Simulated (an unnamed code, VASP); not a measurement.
CaH8 in VASP and in the unnamed code

INCAR

```
  PREC = Accurate
  ENCUT = 600
  EDIFF = 1E-7
  ISMEAR = 0
  SIGMA = 0.1
  LREAL = False
  LASPH = True
  NELM = 100
  ALGO = Normal
  ISIF = 3
  LWAVE = False
  LCHARG = False
  GGA = PE
  IBRION = 2
  NSW = 90
  EDIFFG = -0.04
```

KPOINTS

```
Automatic mesh
0
Gamma
  4 4 4
```

File POSCAR:

```
CaH8
1.0
    0.0000000000      3.2674512400      3.2674512400
    3.2674512400      0.0000000000      3.2674512400
    3.2674512400      3.2674512400      0.0000000000
Ca H
1 8
Direct
    0.5000000000      0.5000000000      0.5000000000
    0.6640921800      0.6640921800      0.6640921800
    0.6640921800      0.6640921800      0.0077234500
    0.6640921800      0.0077234500      0.6640921800
    0.0077234500      0.6640921800      0.6640921800
    0.3359078200      0.3359078200      0.9922765500
    0.3359078200      0.3359078200      0.3359078200
    0.3359078200      0.9922765500      0.3359078200
    0.9922765500      0.3359078200      0.3359078200
```

Input for the unnamed code:

```yaml
crystal:
  lattice:
    - [0.0, 3.26745124, 3.26745124]
    - [3.26745124, 0.0, 3.26745124]
    - [3.26745124, 3.26745124, 0.0]
  atoms:
    - { symbol: Ca, position: [0.5, 0.5, 0.5] }
    - { symbol: H, position: [0.66409218, 0.66409218, 0.66409218] }
    - { symbol: H, position: [0.66409218, 0.66409218, 0.00772345] }
    - { symbol: H, position: [0.66409218, 0.00772345, 0.66409218] }
    - { symbol: H, position: [0.00772345, 0.66409218, 0.66409218] }
    - { symbol: H, position: [0.33590782, 0.33590782, 0.99227655] }
    - { symbol: H, position: [0.33590782, 0.33590782, 0.33590782] }
    - { symbol: H, position: [0.33590782, 0.99227655, 0.33590782] }
    - { symbol: H, position: [0.99227655, 0.33590782, 0.33590782] }
basis:
  ecutwfc: 420
kpoints:
  mp_grid: { grid: [4, 4, 4] }
hamiltonian:
  xc: pbe
scf:
  occupations: { method: gaussian, width: 0.1 }
  lower_state_search: "off"
output:
  forces: true
  stress: true
  eigenvalues: true
relax:
  adjacent_minimum: "off"
  f_tol: 0.04
  max_steps: 70
  cell: { stress_tol: 0.4 }
```

Alike in both runs: task relaxation of cell and atoms; functional PBE; k mesh 4 × 4 × 4; occupations gaussian, width 0.1 eV; no spin polarisation.

|  | VASP | unnamed code |
| --- | --- | --- |
| version | VASP 6.6.1 | unnamed code |
| potentials or method | VASP PAW PBE potentials, release 64 (Ca_sv, H), cutoff 600 eV | scalar-relativistic, plane waves, PAW |
| valence electrons in the cell | 18 | 18 |

The unnamed code gave:

| Property | Result |
| --- | --- |
| gap on the k mesh at the Fermi level, each at its own relaxed structure (eV) | none |
| relaxed volume (Å³/atom) | 9.87 |
| relaxed length of the cell vector where the two differ most in proportion (Å) | 5.008 |

Which values does VASP return?

gap on the k mesh at the Fermi level, each at its own relaxed structure (eV): none; relaxed volume (Å³/atom): 9.83; relaxed length of the cell vector where the two differ most in proportion (Å): 5.002.

A gap of «none» marks a metal or a gap that the smearing closes.

The k mesh is coarse, so the values compare programs but aren't converged. Noted on VASP's run: the volume moved by over 15 %.

Cost of the runs:

|  | VASP | unnamed code |
| --- | --- | --- |
| wall time | not given | 12 s |
| run on | 1 core | 1 thread |
| processor | Intel Xeon 8259CL | Arm Neoverse N1 |
| launch command | `mpirun -np 1 vasp_std > vasp.out` | `dft run input.yaml --threads 1 --pin off --max-ram 2048MiB --backend cpu --events-out ev --progress --plain --runs-dir out` |

Each run was timed once on a host shared with other jobs, which can slow it. The unnamed code's time covers its whole relaxation, of 7 steps. The unnamed code was a development build. These times show the scale of the cost.
